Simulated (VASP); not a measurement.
Wanted: the native input for a VASP 6.6.1 run.

```
Task                   : single point
Functional             : PBE
Potentials or basis    : VASP PAW PBE potentials, release 64 (Cd, Se)
Cutoff                 : 500 eV
k mesh                 : 9 × 9 × 9
Occupations            : gaussian, width 0.01 eV
Spin                   : no spin polarisation
Dipole correction      : no
Further INCAR settings : ALGO = Normal; EDIFF = 1e-06; NBANDS = 16
```

The structure of CdSe lies in POSCAR:

```
CdSe
1.0
   -0.0379898159      3.0913814512      3.0913814512
    3.0913814512     -0.0379898159      3.0913814512
    3.0913814512      3.0913814512     -0.0379898159
Cd Se
1 1
Direct
   -0.0011848244     -0.0011848244     -0.0011848244
    0.2511848244      0.2511848244      0.2511848244
```

One way to write it, as run:

INCAR

```
SYSTEM = CdSe
PREC = Accurate
ENCUT = 500
EDIFF = 1E-6
ISMEAR = 0
SIGMA = 0.01
LREAL = .FALSE.
LASPH = .TRUE.
NELM = 120
ALGO = Normal
ISIF = 2
LWAVE = .FALSE.
LCHARG = .FALSE.
GGA = PE
NBANDS = 16
GGA_COMPAT = .FALSE.
```

KPOINTS

```
regular mesh
0
G
  9 9 9
  0 0 0
```

Potentials or basis: VASP PAW PBE potentials, release 64 (Cd, Se).

Launch:

```sh
$ cat potpaw_PBE.64/Cd/POTCAR potpaw_PBE.64/Se/POTCAR > POTCAR
$ mpirun -np 1 vasp_std > vasp.out
```

Results of the run:

```
Pressure               : -0.3 GPa
Band gap on the k mesh : 0.42 eV
```

Caveat: semilocal functionals underestimate gaps, and a narrow one can read as zero.

Wall time 65 s on 1 thread of Intel Xeon 8481C, with other jobs on the host, peak memory 0.23 GiB.
